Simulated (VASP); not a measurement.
# LiPb (R-3m) in VASP: relaxation of cell and atoms with LDA

Aim: the relaxation of cell and atoms of LiPb with LDA.

Program: VASP 6.6.1. These are calculated values, not measurements. Logs are shortened: lines on timing, memory, paths and dates and some standing lists are left out, and cuts for length are marked.

### 1 The cell of the first run

It takes space group R-3m (No. 166, trigonal). The conventional cell has a = 4.987 Å, b = 4.987 Å, c = 6.188 Å, α = 90.00°, β = 90.00°, γ = 120.00°. Li (site symmetry -3m) has 8 Pb at 3.06 to 3.09 Å and 6 Li at 3.54 Å within 4.0 Å. Within 4.0 Å of Pb (site symmetry -3m) lie 8 Li at 3.06 to 3.09 Å and 6 Pb at 3.54 Å.

### 2 Relaxation of cell and atoms, LDA

INCAR

```
SYSTEM = LiPb
  ALGO = Normal
  EDIFF = 1E-7
  EDIFFG = -0.03
  ENCUT = 750
  GGA_COMPAT = .FALSE.
  IBRION = 2
  ISIF = 3
  ISMEAR = -1
  LASPH = .TRUE.
  LCHARG = .FALSE.
  LREAL = .FALSE.
  LWAVE = .FALSE.
  NELM = 120
  NELMIN = 4
  NSW = 80
  PREC = Accurate
  SIGMA = 0.1
```

KPOINTS

```
k-points
0
G
  5 5 5
  0 0 0
```

POSCAR

```
LiPb
1.0
    2.4935000000      1.4396200000      2.0626700000
   -2.4935000000      1.4396200000      2.0626700000
    0.0000000000     -2.8792500000      2.0626700000
Li Pb
1 1
Direct
    0.5000000000      0.5000000000      0.5000000000
    0.0000000000      0.0000000000      0.0000000000
```

Potentials or basis: VASP PAW LDA potentials, release 64 (Li_sv, Pb_d).

Run with:

```
cat potpaw_LDA.64/Li_sv/POTCAR potpaw_LDA.64/Pb_d/POTCAR > POTCAR
mpirun -np 1 vasp_std > vasp.out
```

OUTCAR:

```text
SYSTEM = LiPb
   EDIFF = 1E-7
   EDIFFG = -0.03
   ENCUT = 750
   IBRION = 2
   ISIF = 3
   ISMEAR = -1
   LASPH = .TRUE.
   LREAL = .FALSE.
   NELM = 120
   NELMIN = 4
   NSW = 80
   PREC = Accurate

 ion  position               nearest neighbor table
   1  0.500  0.500  0.500-   2 3.06   2 3.06   2 3.06   2 3.06   2 3.06   2 3.06   2 3.09   2 3.09

   2  0.000  0.000  0.000-   1 3.06   1 3.06   1 3.06   1 3.06   1 3.06   1 3.06   1 3.09   1 3.09

  LATTYP: Found a trigonal (rhomboedric) cell.
 ALAT       =     3.5418435204
 COS(alpha) =     0.0087344784

  Lattice vectors:

 A1 = (   2.4935000000,   1.4396200000,   2.0626700000)
 A2 = (  -2.4935000000,   1.4396200000,   2.0626700000)
 A3 = (   0.0000000000,  -2.8792500000,   2.0626700000)

Analysis of symmetry for initial positions (statically):
=====================================================================
 Subroutine PRICEL returns:
 Original cell was already a primitive cell.

 Routine SETGRP: Setting up the symmetry group for a
 trigonal (rhombohedral) supercell.

 Subroutine GETGRP returns: Found 12 space group operations
 (whereof 12 operations were pure point group operations)
 out of a pool of 12 trial point group operations.

The static configuration has the point symmetry D_3d.

Analysis of symmetry for dynamics (positions and initial velocities):
=====================================================================
 Subroutine PRICEL returns:
 Original cell was already a primitive cell.

 Routine SETGRP: Setting up the symmetry group for a
 trigonal (rhombohedral) supercell.

 Subroutine GETGRP returns: Found 12 space group operations
 (whereof 12 operations were pure point group operations)
 out of a pool of 12 trial point group operations.

The dynamic configuration has the point symmetry D_3d.

 Subroutine INISYM returns: Found 12 space group operations
 (whereof 12 operations are pure point group operations),
 and found     1 'primitive' translations

----------------------------------------------------------------------------------------

                                     Primitive cell

  volume of cell :      44.4262

  direct lattice vectors                    reciprocal lattice vectors
     2.493500000  1.439620000  2.062670000     0.200521356  0.115771023  0.161603029
    -2.493500000  1.439620000  2.062670000    -0.200521356  0.115771023  0.161603029
     0.000000000 -2.879250000  2.062670000     0.000000000 -0.231542047  0.161602467

  length of vectors
     3.541843520  3.541843520  3.541848118     0.282360200  0.282360200  0.282359836

  position of ions in fractional coordinates (direct lattice)
     0.500000000  0.500000000  0.500000000
     0.000000000  0.000000000  0.000000000

  ion indices of the primitive-cell ions
   primitive index   ion index
                 1           1
                 2           2

----------------------------------------------------------------------------------------

 KPOINTS: k-points

Automatic generation of k-mesh.
 Grid dimensions read from file:
 generate k-points for:    5    5    5

 Generating k-lattice:

  Cartesian coordinates                     Fractional coordinates (reciprocal lattice)
     0.040104271  0.023154205  0.032320606     0.200000000  0.000000000  0.000000000
    -0.040104271  0.023154205  0.032320606     0.000000000  0.200000000  0.000000000
     0.000000000 -0.046308409  0.032320493    -0.000000000 -0.000000000  0.200000000

  Length of vectors
     0.056472040  0.056472040  0.056471967

  Shift w.r.t. Gamma in fractional coordinates (k-lattice)
     0.000000000  0.000000000  0.000000000

 Subroutine IBZKPT returns following result:
 ===========================================

 Found     19 irreducible k-points:

 Following reciprocal coordinates:
            Coordinates               Weight
  0.000000  0.000000  0.000000      1.000000
  0.200000  0.000000  0.000000      6.000000
  0.400000  0.000000  0.000000      6.000000
  0.200000  0.200000  0.000000      6.000000
  0.400000  0.200000  0.000000     12.000000
 -0.400000  0.200000  0.000000     12.000000
[... 11 lines left out ...]
  0.400000  0.400000  0.400000      2.000000
 -0.400000  0.400000  0.400000      6.000000
   k-points           NKPTS =     19   k-points in BZ     NKDIM =     19   number of bands    NBANDS=     12
   number of dos      NEDOS =    301   number of ions     NIONS =      2
   total plane-waves  NPLWV =  32768
   dimension x,y,z NGX =    32 NGY =   32 NGZ =   32
   dimension x,y,z NGXF=    64 NGYF=   64 NGZF=   64
   ions per type =               1   1
   NGX,Y,Z   is equivalent  to a cutoff of  15.02, 15.02, 15.02 a.u.
   NGXF,Y,Z  is equivalent  to a cutoff of  30.04, 30.04, 30.04 a.u.
 SYSTEM =  LiPb
   PREC   = accura    normal or accurate (medium, high low for compatibility)
   ISTART =      0    job   : 0-new  1-cont  2-samecut
   ICHARG =      2    charge: 1-file 2-atom 10-const
   ISPIN  =      1    spin polarized calculation?
   LNONCOLLINEAR =      F non collinear calculations
   LSORBIT =      F    spin-orbit coupling
   LASPH  =      T    aspherical Exc in radial PAW
   ENCUT  =  750.0 eV  55.12 Ry    7.42 a.u.   7.91  7.91  7.91*2*pi/ulx,y,z
   NELM   =    120;   NELMIN=  4; NELMDL= -5     # of ELM steps
   EDIFF  = 0.1E-06   stopping-criterion for ELM
   LREAL  =      F    real-space projection
   EDIFFG = -.3E-01   stopping-criterion for IOM
   NSW    =     80    number of steps for IOM
   IBRION =      2    ionic relax: 0-MD 1-quasi-New 2-CG
   NFREE  =      1    steps in history (QN), initial steepest desc. (CG)
   ISIF   =      3    stress and relaxation
   ISYM   =      2    0-nonsym 1-usesym 2-fastsym
   POTIM  = 0.5000    time-step for ionic-motion
   TEBEG  =    0.0;   TEEND  =   0.0 temperature during run
   PSTRESS=    0.0 pullay stress
   NELECT =      17.0000    total number of electrons
   NUPDOWN=      -1.0000    fix difference up-down
   EMIN   =  10.00;   EMAX   =-10.00  energy-range for DOS
   EFERMI =   0.00;   METHOD = LEGACY
   ISMEAR =    -1;   SIGMA  =   0.10  broadening in eV -4-tet -1-fermi 0-gaus
   EFERMI_NEDOS =   21; number of points for ismear=-14 and -15
   IALGO  =     38    algorithm
   IMIX   =      4    mixing-type and parameters
     AMIX     =   0.40;   BMIX     =  1.00
     AMIX_MAG =   1.60;   BMIX_MAG =  1.00
  volume/ion in A,a.u.               =      22.21       149.90
  Fermi-wavevector in a.u.,A,eV,Ry     =   1.188533  2.246002 19.219748  1.412612
  Thomas-Fermi vector in A             =   2.324661
   LORBIT       =      0    0 simple, 1 ext, 2 COOP (PROOUT), +10 PAW based schemes
   GGA     = CA    functional components
   LHFCALC =     F    Hartree Fock is set to
   AEXX    =    0.0000 exact exchange contribution
   IVDW    =     0    specifies the selected vdW correction
   LEPSILON=     F    determine dielectric tensor
   LRPA    =     F    only Hartree local field effects (RPA)
 conjugate gradient relaxation of ions
 non-spin polarized calculation
  energy-cutoff  :      750.00
  volume of cell :       44.43
 maximum number of plane-waves:      2103
   NGX = 15   NGY = 15   NGZ = 15

--------------------------------------- Ionic step        1  -------------------------------------------

 number of electron      16.9999992 magnetization

 Free energy of the ion-electron system (eV)
  ---------------------------------------------------
  ext. energy  EPLUGINS =         0.00000000
  ---------------------------------------------------
  free energy    TOTEN  =        -6.85300724 eV

  energy without entropy =       -6.82135751  energy(sigma->0) =       -6.83718238

------------------------ aborting loop because EDIFF is reached ----------------------------------------

  FORCE on cell =-STRESS in cart. coord.  units (eV):
  Direction    XX          YY          ZZ          XY          YZ          ZX
  --------------------------------------------------------------------------------------
  -------------------------------------------------------------------------------------
  Total       -0.7125624     -0.7125628     -0.7629021     -0.0000000      0.0000012      0.0000000
  in kB      -25.6976985    -25.6977141    -27.5131397     -0.0000000      0.0000445      0.0000000
  external PRESSURE =     -26.3028508 kB  Pullay stress =       0.0000000 kB
[... 21 lines left out ...]
  energy  without entropy=       -6.8213575094  energy(sigma->0) =       -6.83718238

--------------------------------------- Ionic step        2  -------------------------------------------

 number of electron      17.0000005 magnetization

 E-fermi :   6.0113     XC(G=0):  -9.9103

 val. band max:        5.9926043929   @ k =  -0.2000   0.2000   0.2000
 cond. band min:       6.0376823111   @ k =   0.2000   0.2000   0.2000
 fundamental gap:      0.0450779182
 Fermi energy:         6.0112765983

 k-point     1 :       0.0000    0.0000    0.0000
  band No.  band energies     occupation
      1     -39.8496      2.00000
      2     -11.0982      2.00000
      3     -11.0982      2.00000
      4     -10.8092      2.00000
      5     -10.8092      2.00000
      6     -10.8091      2.00000
      7      -4.9518      2.00000
      8       8.0835      0.00000
      9       8.0835      0.00000
     10       8.1685      0.00000
     11      11.7796      0.00000
     12      12.5085      0.00000
[... 337 lines left out ...]
  energy  without entropy=       -6.8556686654  energy(sigma->0) =       -6.87037397

--------------------------------------- Ionic step        4  -------------------------------------------

 number of electron      17.0000005 magnetization

 Free energy of the ion-electron system (eV)
  ---------------------------------------------------
  ext. energy  EPLUGINS =         0.00000000
  ---------------------------------------------------
  free energy    TOTEN  =        -6.88509624 eV

  energy without entropy =       -6.85572534  energy(sigma->0) =       -6.87041079

 E-fermi :   6.3135     XC(G=0): -10.0459

 val. band max:        6.2739634164   @ k =  -0.2000   0.2000   0.2000
 cond. band min:       6.3176097244   @ k =   0.2000   0.2000   0.2000
 fundamental gap:      0.0436463080
 Fermi energy:         6.3135128124

 k-point     1 :       0.0000    0.0000    0.0000
  band No.  band energies     occupation
      1     -39.5416      2.00000
      2     -10.8457      2.00000
      3     -10.8456      2.00000
      4     -10.5273      2.00000
      5     -10.5273      2.00000
      6     -10.5267      2.00000
      7      -4.8228      2.00000
      8       8.4169      0.00000
      9       8.4169      0.00000
     10       8.4977      0.00000
     11      12.3766      0.00000
     12      12.9003      0.00000
[... 297 lines left out ...]
  FREE ENERGIE OF THE ION-ELECTRON SYSTEM (eV)
  ---------------------------------------------------
  free  energy   TOTEN  =        -6.8850962443 eV

  energy  without entropy=       -6.8557253370  energy(sigma->0) =       -6.87041079

 reached required accuracy - stopping structural energy minimisation
```

Wall time 40 s (1 thread of Intel Xeon 8481C, shared host); peak memory 0.17 GiB.

Results:

| Item | Value |
| --- | --- |
| Free energy | -6.8851 eV |
| Relaxed volume | 20.42 Å³/atom |
| Relaxed cell | a = 3.444 Å, b = 3.444 Å, c = 3.444 Å, α = 89.58°, β = 89.58°, γ = 89.58° |
| Space group after relaxing (to 0.1 Å) | Pm-3m (No. 221) |
| Energy gained by relaxing | 16.0 meV/atom |
| Ionic steps | 4 |
| Pressure after relaxing | 0.0 GPa |
| Band gap on the k mesh | zero (an odd number of electrons rules out a gap without spin polarisation) |

Step by step:
```tsv
step	energy change (eV)	largest force (eV/Å)	pressure (GPa)	volume (Å³)
1	0.0000	0.0000	-2.63	44.43
2	-0.0276	0.0000	-1.10	42.12
3	-0.0321	0.0000	-0.07	40.93
4	-0.0321	0.0000	0.01	40.84
```

Final structure:
```yaml
crystal:
  lattice:
    - [2.42617, 1.40075, 2.00304]
    - [-2.42617, 1.40075, 2.00304]
    - [0.00000, -2.80151, 2.00304]
  atoms:
    - { symbol: Li, position: [0.50000, 0.50000, 0.50000] }
    - { symbol: Pb, position: [0.00000, 0.00000, 0.00000] }
```

Levels at points of the mesh, in eV from the Fermi level:
| k point | band 6 | band 7 | band 8 | band 9 | band 10 | band 11 | band 12 |
| --- | --- | --- | --- | --- | --- | --- | --- |
| (0.00, 0.00, 0.00) | -16.84 | -11.14 | 2.10 | 2.10 | 2.18 | 6.06 | 6.59 |

Caveat: spin-orbit coupling is left out, which moves the levels of the heavy elements.

The gap in the log of VASP goes by the Fermi energy; the results here count the filled bands.